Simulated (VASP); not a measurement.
Input of a VASP 6.6.1 run:

Contents of INCAR:

```
ALGO = Normal
EDIFF = 1E-6
ENCUT = 600
GGA = PE
GGA_COMPAT = False
ISIF = 2
ISMEAR = 0
LASPH = True
LCHARG = False
LREAL = False
LWAVE = False
NBANDS = 16
NELM = 120
PREC = Accurate
SIGMA = 0.05
```

The input KPOINTS:

```
k-points
0
Gamma
  12 12 6
```

POSCAR

```
BN
1.0
    2.5023501209      0.0000000000      0.0000000000
   -1.2511750604      2.1670987739      0.0000000000
    0.0000000000      0.0000000000      4.4028850377
B N
2 2
Direct
    0.6666666667      0.3333333333      0.9998064452
    0.3333333333      0.6666666667      0.4998064452
    0.6666666667      0.3333333333      0.6607002997
    0.3333333333      0.6666666667      0.1607002997
```

Potentials or basis: VASP PAW PBE potentials, release 64 (B, N).

Command:

```sh
$ cat potpaw_PBE.64/B/POTCAR potpaw_PBE.64/N/POTCAR > POTCAR
$ mpirun -np 1 vasp_std > vasp.out
```

(1) Estimate the pressure.

(2) Predict the band gap on the k mesh.

(3) Estimate the largest force.

Results:

(1) 0.7 GPa.

(2) 2.44 eV (least direct gap 6.87 eV).

(3) 3.963 eV/Å.

Caveat: the stress differs along the axes, from -39 to 21 GPa; forces of over 1 eV/Å act on the atoms, so gaps and moduli don't describe the material at rest.

Cost: the PBE single point behind this (4 atoms in its input) needed 20 s of wall time on one MPI rank of Intel Xeon 8481C. The host was shared, so the time is rough.
